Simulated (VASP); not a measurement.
# WS2 (P6_3/mmc) in VASP: relaxation of shape and atoms at fixed volume with PBE+D3(BJ)

Aim: the relaxation of shape and atoms at fixed volume of WS2 with PBE+D3(BJ).

Everything below comes from runs of VASP 6.6.1. Logs are shortened: lines on timing, memory, paths and dates and some standing lists are left out, and cuts for length are marked.

## Step 1: The cell of the first run

The structure is hexagonal, space group P6_3/mmc (No. 194). The conventional cell has a = 3.122 Å, b = 3.122 Å, c = 12.021 Å, α = 90.00°, β = 90.00°, γ = 120.00°. Within 3.2 Å of W (site symmetry -6m2) lie 6 S at 2.38 Å and 6 W at 3.12 Å. Within 3.2 Å of S (site symmetry 3m) lie 3 W at 2.38 Å and 7 S at 3.12 Å.

## Step 2: Relaxation of shape and atoms at fixed volume, PBE+D3(BJ) (16.91 Å³/atom)

INCAR

```
  PREC = Accurate
  ENCUT = 600
  EDIFF = 1E-7
  ISMEAR = 0
  SIGMA = 0.02
  LREAL = False
  LASPH = True
  NELM = 60
  ALGO = Normal
  ISIF = 4
  LWAVE = False
  LCHARG = False
  GGA = PE
  IVDW = 12
  IBRION = 2
  NSW = 50
  EDIFFG = -0.01
```

KPOINTS

```
Automatic mesh
0
Gamma
  12 12 4
```

POSCAR

```
WS2
1.0
    3.1219306568      0.0000000000      0.0000000000
   -1.5609653284      2.7036712577      0.0000000000
    0.0000000000      0.0000000000     12.0206244196
W S
2 4
Direct
    0.3333333333      0.6666666667      0.2500000000
    0.6666666667      0.3333333333      0.7500000000
    0.3333333333      0.6666666667      0.6203061930
    0.6666666667      0.3333333333      0.1203061930
    0.3333333333      0.6666666667      0.8796938070
    0.6666666667      0.3333333333      0.3796938070
```

Potentials or basis: VASP PAW PBE potentials, release 64 (W_sv, S).

The run is started by

```bash
cat potpaw_PBE.64/W_sv/POTCAR potpaw_PBE.64/S/POTCAR > POTCAR
mpirun -np 1 vasp_std > vasp.out
```

OUTCAR:

```text
PREC = Accurate
   ENCUT = 600
   EDIFF = 1E-7
   ISMEAR = 0
   LREAL = False
   LASPH = True
   NELM = 60
   ISIF = 4
   GGA = PE
   IVDW = 12
   IBRION = 2
   NSW = 50
   EDIFFG = -0.01
 IVDW          = 12

 ion  position               nearest neighbor table
   1  0.333  0.667  0.250-   4 2.38   6 2.38   4 2.38   6 2.38   4 2.38   6 2.38
   2  0.667  0.333  0.750-   3 2.38   5 2.38   3 2.38   5 2.38   3 2.38   5 2.38
   3  0.333  0.667  0.620-   2 2.38   2 2.38   2 2.38
   4  0.667  0.333  0.120-   1 2.38   1 2.38   1 2.38
   5  0.333  0.667  0.880-   2 2.38   2 2.38   2 2.38
   6  0.667  0.333  0.380-   1 2.38   1 2.38   1 2.38

  LATTYP: Found a hexagonal cell.
 ALAT       =     3.1219306568
 C/A-ratio  =     3.8503816199

  Lattice vectors:

 A1 = (   3.1219306568,   0.0000000000,   0.0000000000)
 A2 = (  -1.5609653284,   2.7036712577,   0.0000000000)
 A3 = (   0.0000000000,   0.0000000000,  12.0206244196)

Analysis of symmetry for initial positions (statically):
=====================================================================
 Subroutine PRICEL returns:
 Original cell was already a primitive cell.

 Routine SETGRP: Setting up the symmetry group for a
 hexagonal supercell.

 Subroutine GETGRP returns: Found 24 space group operations
 (whereof 12 operations were pure point group operations)
 out of a pool of 24 trial point group operations.

The static configuration has the point symmetry D_3d.
 The point group associated with its full space group is D_6h.

Analysis of symmetry for dynamics (positions and initial velocities):
=====================================================================
 Subroutine PRICEL returns:
 Original cell was already a primitive cell.

 Routine SETGRP: Setting up the symmetry group for a
 hexagonal supercell.

 Subroutine GETGRP returns: Found 24 space group operations
 (whereof 12 operations were pure point group operations)
 out of a pool of 24 trial point group operations.

The dynamic configuration has the point symmetry D_3d.
 The point group associated with its full space group is D_6h.

 Subroutine INISYM returns: Found 24 space group operations
 (whereof 12 operations are pure point group operations),
 and found     1 'primitive' translations

----------------------------------------------------------------------------------------

                                     Primitive cell

  volume of cell :     101.4622

  direct lattice vectors                    reciprocal lattice vectors
     3.121930657  0.000000000  0.000000000     0.320314610  0.184933726  0.000000000
    -1.560965328  2.703671258  0.000000000     0.000000000  0.369867452  0.000000000
     0.000000000  0.000000000 12.020624420     0.000000000  0.000000000  0.083190354

  length of vectors
     3.121930657  3.121930657 12.020624420     0.369867452  0.369867452  0.083190354

  position of ions in fractional coordinates (direct lattice)
     0.333333333  0.666666667  0.250000000
     0.666666667  0.333333333  0.750000000
     0.333333333  0.666666667  0.620306193
     0.666666667  0.333333333  0.120306193
     0.333333333  0.666666667  0.879693807
     0.666666667  0.333333333  0.379693807

  ion indices of the primitive-cell ions
   primitive index   ion index
                 1           1
                 2           2
                 3           3
                 4           4
                 5           5
                 6           6

----------------------------------------------------------------------------------------

 KPOINTS: Automatic mesh

Automatic generation of k-mesh.
 Grid dimensions read from file:
 generate k-points for:   12   12    4

 Generating k-lattice:

  Cartesian coordinates                     Fractional coordinates (reciprocal lattice)
     0.026692884  0.015411144  0.000000000     0.083333333  0.000000000  0.000000000
     0.000000000  0.030822288  0.000000000     0.000000000  0.083333333  0.000000000
     0.000000000  0.000000000  0.020797588     0.000000000  0.000000000  0.250000000

  Length of vectors
     0.030822288  0.030822288  0.020797588

  Shift w.r.t. Gamma in fractional coordinates (k-lattice)
     0.000000000  0.000000000  0.000000000

 Subroutine IBZKPT returns following result:
 ===========================================

 Found     57 irreducible k-points:

 Following reciprocal coordinates:
            Coordinates               Weight
  0.000000  0.000000  0.000000      1.000000
  0.083333  0.000000  0.000000      6.000000
  0.166667  0.000000  0.000000      6.000000
  0.250000  0.000000  0.000000      6.000000
  0.333333  0.000000  0.000000      6.000000
  0.416667  0.000000  0.000000      6.000000
[... 16 lines left out ...]
  0.250000  0.000000  0.250000     12.000000
  0.333333  0.000000  0.250000     12.000000
 [... further k-points ...]
   k-points           NKPTS =     57   k-points in BZ     NKDIM =     57   number of bands    NBANDS=     31
   number of dos      NEDOS =    301   number of ions     NIONS =      6
   total plane-waves  NPLWV =  75264
   dimension x,y,z NGX =    28 NGY =   28 NGZ =   96
   dimension x,y,z NGXF=    56 NGYF=   56 NGZF=  192
   ions per type =               2   4
   NGX,Y,Z   is equivalent  to a cutoff of  14.91, 14.91, 13.28 a.u.
   NGXF,Y,Z  is equivalent  to a cutoff of  29.82, 29.82, 26.55 a.u.
 SYSTEM =  unknown system
   PREC   = accura    normal or accurate (medium, high low for compatibility)
   ISTART =      0    job   : 0-new  1-cont  2-samecut
   ICHARG =      2    charge: 1-file 2-atom 10-const
   ISPIN  =      1    spin polarized calculation?
   LNONCOLLINEAR =      F non collinear calculations
   LSORBIT =      F    spin-orbit coupling
   LASPH  =      T    aspherical Exc in radial PAW
   ENCUT  =  600.0 eV  44.10 Ry    6.64 a.u.   6.24  6.24 24.01*2*pi/ulx,y,z
   NELM   =     60;   NELMIN=  2; NELMDL= -5     # of ELM steps
   EDIFF  = 0.1E-06   stopping-criterion for ELM
   LREAL  =      F    real-space projection
   EDIFFG = -.1E-01   stopping-criterion for IOM
   NSW    =     50    number of steps for IOM
   IBRION =      2    ionic relax: 0-MD 1-quasi-New 2-CG
   NFREE  =      1    steps in history (QN), initial steepest desc. (CG)
   ISIF   =      4    stress and relaxation
   ISYM   =      2    0-nonsym 1-usesym 2-fastsym
   POTIM  = 0.5000    time-step for ionic-motion
   TEBEG  =    0.0;   TEEND  =   0.0 temperature during run
   PSTRESS=    0.0 pullay stress
   NELECT =      52.0000    total number of electrons
   NUPDOWN=      -1.0000    fix difference up-down
   EMIN   =  10.00;   EMAX   =-10.00  energy-range for DOS
   EFERMI =   0.00;   METHOD = LEGACY
   ISMEAR =     0;   SIGMA  =   0.02  broadening in eV -4-tet -1-fermi 0-gaus
   EFERMI_NEDOS =   21; number of points for ismear=-14 and -15
   IALGO  =     38    algorithm
   IMIX   =      4    mixing-type and parameters
     AMIX     =   0.40;   BMIX     =  1.00
     AMIX_MAG =   1.60;   BMIX_MAG =  1.00
  volume/ion in A,a.u.               =      16.91       114.12
  Fermi-wavevector in a.u.,A,eV,Ry     =   1.310110  2.475750 23.352893  1.716389
  Thomas-Fermi vector in A             =   2.440663
   LORBIT       =      0    0 simple, 1 ext, 2 COOP (PROOUT), +10 PAW based schemes
   GGA     = PE    functional components
   LHFCALC =     F    Hartree Fock is set to
   AEXX    =    0.0000 exact exchange contribution
   IVDW    =    12    specifies the selected vdW correction
   LEPSILON=     F    determine dielectric tensor
   LRPA    =     F    only Hartree local field effects (RPA)
 conjugate gradient relaxation of ions
 non-spin polarized calculation
 Gauss-broadening in eV      SIGMA  =   0.02
  energy-cutoff  :      600.00
  volume of cell :      101.46
 maximum number of plane-waves:      3420
 NGX is ok and might be reduce to    28
   NGX = 13   NGY = 13   NGZ = 49

--------------------------------------- Ionic step        1  -------------------------------------------

 number of electron      51.9999999 magnetization

 Free energy of the ion-electron system (eV)
  ---------------------------------------------------
  ext. energy  EPLUGINS =         0.00000000
  ---------------------------------------------------
  free energy    TOTEN  =       -47.05305625 eV

  energy without entropy =      -47.05305625  energy(sigma->0) =      -47.05305625

------------------------ aborting loop because EDIFF is reached ----------------------------------------

 Edisp (eV)   -2.69535

 E8    (eV) :    -1.1330

  FORCE on cell =-STRESS in cart. coord.  units (eV):
  Direction    XX          YY          ZZ          XY          YZ          ZX
  --------------------------------------------------------------------------------------
  -------------------------------------------------------------------------------------
  Total       3.39700     3.39700     3.71121     0.00000     0.00000    -0.00000
  in kB      53.64168    53.64168    58.60326     0.00000     0.00000    -0.00000
  external pressure =       55.30 kB  Pullay stress =        0.00 kB
[... 157 lines left out ...]
  energy  without entropy=      -49.7832786775  energy(sigma->0) =      -49.78327868

--------------------------------------- Ionic step        5  -------------------------------------------

 number of electron      51.9999999 magnetization

 Free energy of the ion-electron system (eV)
  ---------------------------------------------------
  ext. energy  EPLUGINS =         0.00000000
  ---------------------------------------------------
  free energy    TOTEN  =       -47.08643351 eV

  energy without entropy =      -47.08643351  energy(sigma->0) =      -47.08643351

 E-fermi :   8.5124     XC(G=0): -11.2754

 val. band max:        8.1945493649   @ k =   0.0000   0.0000   0.0000
 cond. band min:       8.9805479317   @ k =   0.1667   0.1667   0.0000
 fundamental gap:      0.7859985668
 Fermi energy:         8.5124020026

 k-point     1 :       0.0000    0.0000    0.0000
  band No.  band energies     occupation
      1     -66.5005      2.00000
      2     -66.5004      2.00000
      3     -30.7714      2.00000
      4     -30.7713      2.00000
      5     -30.5778      2.00000
      6     -30.5778      2.00000
[... 805 lines left out ...]
     30      10.4120      0.00000
     31      11.0996      0.00000

 [... further k-points ...]

------------------------ aborting loop because EDIFF is reached ----------------------------------------

 Edisp (eV)   -2.69810

 E8    (eV) :    -1.1345

  FORCE on cell =-STRESS in cart. coord.  units (eV):
  Direction    XX          YY          ZZ          XY          YZ          ZX
  --------------------------------------------------------------------------------------
  -------------------------------------------------------------------------------------
  Total       1.15183     1.15183     1.17702     0.00000     0.00000     0.00000
  in kB      18.18838    18.18838    18.58625     0.00000     0.00000     0.00000
  external pressure =       18.32 kB  Pullay stress =        0.00 kB
[... 21 lines left out ...]
  FREE ENERGIE OF THE ION-ELECTRON SYSTEM (eV)
  ---------------------------------------------------
  free  energy   TOTEN  =       -49.7845290002 eV

  energy  without entropy=      -49.7845290002  energy(sigma->0) =      -49.78452900

 reached required accuracy - stopping structural energy minimisation
```

Wall time 11 min (1 thread of AMD EPYC 7R13 (Zen 3), shared host); peak memory 0.35 GiB.

Results:

```yaml
Free_energy: -49.7845 eV
Energy_gained_by_relaxing: 6.0 meV/atom
Ionic_steps: 5
Pressure_after_relaxing: 1.8 GPa
Largest_force_after_relaxing: 0.005 eV/Å
Band_gap_on_the_k_mesh: 0.79 eV (least direct gap 1.87 eV)
Dispersion_energy_per_atom: -0.450 eV
```

Forces on the atoms (eV/Å):
```
W    0.000  0.000  0.000
W    0.000  0.000  0.000
S    0.000  0.000 -0.005
S    0.000  0.000 -0.005
S    0.000  0.000  0.005
S    0.000  0.000  0.005
```

The path:
```csv
step,energy change (eV),largest force (eV/Å),pressure (GPa),volume (Å³)
1,0.0000,0.5547,5.53,101.46
2,-0.0246,0.0617,2.42,101.46
3,-0.0253,0.0264,2.86,101.46
4,-0.0349,0.0131,2.18,101.46
5,-0.0361,0.0053,1.83,101.46
```

Final structure:
```
W S
1.0
     3.13915    0.00000    0.00000
    -1.56957    2.71858    0.00000
     0.00000    0.00000   11.88912
W S
2 4
Direct
  0.33333 0.66667 0.25000
  0.66667 0.33333 0.75000
  0.33333 0.66667 0.61745
  0.66667 0.33333 0.11745
  0.33333 0.66667 0.88255
  0.66667 0.33333 0.38255
```

Caveat: spin-orbit coupling is left out, which moves the levels of the heavy elements. A k mesh can miss the band edges.
